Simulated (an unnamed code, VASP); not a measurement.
**SiO in VASP and in the unnamed code**

Contents of INCAR:

```
SYSTEM = SiO
PREC     = Accurate       ! precision mode
ENCUT    = 600            ! plane-wave cutoff, eV
EDIFF    = 1E-6           ! SCF threshold, eV
ISMEAR   = 0              ! smearing method
SIGMA    = 0.1            ! smearing width, eV
LREAL    = .FALSE.        ! projectors in reciprocal space
LASPH    = .TRUE.         ! aspherical terms in the spheres
NELM     = 60             ! most SCF steps
ALGO     = Normal         ! electronic algorithm
ISIF     = 3              ! what is computed and relaxed
LWAVE    = .FALSE.        ! write WAVECAR
LCHARG   = .FALSE.        ! write CHGCAR
GGA      = PE             ! functional
IBRION   = 2              ! ionic algorithm
NSW      = 90             ! ionic steps
EDIFFG   = -0.04          ! ionic threshold
```

File KPOINTS:

```
Automatic mesh
0
G
  4 4 4
  0 0 0
```

POSCAR

```
SiO
1.0
    4.3584736334      0.0000000000      0.0000000000
    0.0000000000      4.3584736334      0.0000000000
    0.0000000000      0.0000000000      4.3584736334
Si O
4 4
Direct
    0.1340000000      0.1340000000      0.1340000000
    0.3660000000      0.8660000000      0.6340000000
    0.6340000000      0.3660000000      0.8660000000
    0.8660000000      0.6340000000      0.3660000000
    0.8445000000      0.8445000000      0.8445000000
    0.6555000000      0.1555000000      0.3445000000
    0.3445000000      0.6555000000      0.1555000000
    0.1555000000      0.3445000000      0.6555000000
```

Input for the unnamed code:

```yaml
crystal:
  lattice:
    - [4.3584736334, 0.0, 0.0]
    - [0.0, 4.3584736334, 0.0]
    - [0.0, 0.0, 4.3584736334]
  atoms:
    - { symbol: Si, position: [0.134, 0.134, 0.134] }
    - { symbol: Si, position: [0.366, 0.866, 0.634] }
    - { symbol: Si, position: [0.634, 0.366, 0.866] }
    - { symbol: Si, position: [0.866, 0.634, 0.366] }
    - { symbol: O, position: [0.8445, 0.8445, 0.8445] }
    - { symbol: O, position: [0.6555, 0.1555, 0.3445] }
    - { symbol: O, position: [0.3445, 0.6555, 0.1555] }
    - { symbol: O, position: [0.1555, 0.3445, 0.6555] }
basis:
  ecutwfc: 420
kpoints:
  mp_grid: { grid: [4, 4, 4] }
hamiltonian:
  xc: pbe
scf:
  occupations: { method: gaussian, width: 0.1 }
  lower_state_search: "off"
output:
  forces: true
  stress: true
  eigenvalues: true
relax:
  adjacent_minimum: "off"
  f_tol: 0.04
  max_steps: 70
  cell: { stress_tol: 0.4 }
```

Alike in both runs: task relaxation of cell and atoms; functional PBE; k mesh 4 × 4 × 4; occupations gaussian, width 0.1 eV; no spin polarisation.

```csv
,VASP,unnamed code
version,VASP 6.6.1,unnamed code
potentials or method,"VASP PAW PBE potentials, release 64 (Si, O)","scalar-relativistic, plane waves, PAW"
plane-wave cutoff (eV),600,420
valence electrons in the cell,40,40
```

The unnamed code gave:

| Quantity | Value |
| --- | --- |
| gap on the k mesh at the Fermi level, each at its own relaxed structure (eV) | 1.88 |
| relaxed volume (Å³/atom) | 13.62 |
| relaxed length of the cell vector where the two differ most in proportion (Å) | 4.776 |

Estimate VASP's values.

gap on the k mesh at the Fermi level, each at its own relaxed structure (eV): 1.88; relaxed volume (Å³/atom): 13.63; relaxed length of the cell vector where the two differ most in proportion (Å): 4.777.

Noted on VASP's run: the volume moved by over 15 %.

Time and hardware:

|  | VASP | unnamed code |
| --- | --- | --- |
| wall time | not given | 18 s |
| run on | 1 core | 1 thread |
| processor | Intel Xeon 6975P-C (Granite Rapids) | Intel Xeon 6975P-C (Granite Rapids) |
| launch command | `mpirun -np 1 vasp_std > vasp.out` | `dft run input.yaml --threads 1 --pin off --max-ram 2560MiB --backend cpu --events-out ev --progress --plain --runs-dir out` |

Each time is that of a single run on a host shared with other jobs, which can slow it. The unnamed code's time covers its whole relaxation, of 15 steps. The unnamed code was a development build.
